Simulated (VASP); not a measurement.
Wanted: the native input for a VASP 6.6.1 run.

- Task: single point
- Functional: PBE
- Potentials or basis: VASP PAW PBE potentials, release 64 (In_d, P)
- Cutoff: 400 eV
- k mesh: 5 × 5 × 1
- Occupations: gaussian, width 0.01 eV
- Spin: no spin polarisation
- Dipole correction: yes
- Further INCAR settings: ALGO = Normal; EDIFF = 1e-06; NBANDS = 16; NELMDL = -8

The structure of InP lies in POSCAR:

```
InP
1.0
    4.1978212080      0.0000000000      0.0000000000
   -2.0989106040      3.6354198067      0.0000000000
    0.0000000000      0.0000000000     24.6000000000
In P
1 1
Direct
    0.3333333333      0.6666666667      0.3250095251
    0.6666666667      0.3333333333      0.3416571415
```

These files were run (other wordings do the same):

INCAR

```
PREC     = Accurate       # precision mode
ENCUT    = 400            # plane-wave cutoff, eV
EDIFF    = 1E-6           # SCF threshold, eV
ISMEAR   = 0              # smearing method
SIGMA    = 0.01           # smearing width, eV
LREAL    = F              # projectors in reciprocal space
LASPH    = T              # aspherical terms in the spheres
NELM     = 120            # most SCF steps
ALGO     = Normal         # electronic algorithm
ISIF     = 2              # what is computed and relaxed
LWAVE    = F              # write WAVECAR
LCHARG   = T              # write CHGCAR
LDIPOL   = T            
IDIPOL   = 3            
DIPOL    = 0.5 0.5 0.333
GGA      = PE             # functional
LELF     = T              # ELF
LVHAR    = T            
LVACPOTAV= T            
NBANDS   = 16             # bands
GGA_COMPAT= F            
NELMDL   = -8
```

KPOINTS

```
Automatic mesh
0
Gamma
  5 5 1
```

Potentials or basis: VASP PAW PBE potentials, release 64 (In_d, P).

The run is started by

```sh
$ cat potpaw_PBE.64/In_d/POTCAR potpaw_PBE.64/P/POTCAR > POTCAR
$ mpirun -np 1 vasp_std > vasp.out
```

It gave:

- Largest force: 0.141 eV/Å
- Band gap on the k mesh: 1.14 eV (least direct gap 1.29 eV)

Caveat: spin-orbit coupling is left out, which moves the levels of the heavy elements.

Wall time 86 s on 1 thread of Intel Xeon 8481C, with other jobs on the host, peak memory 0.34 GiB.
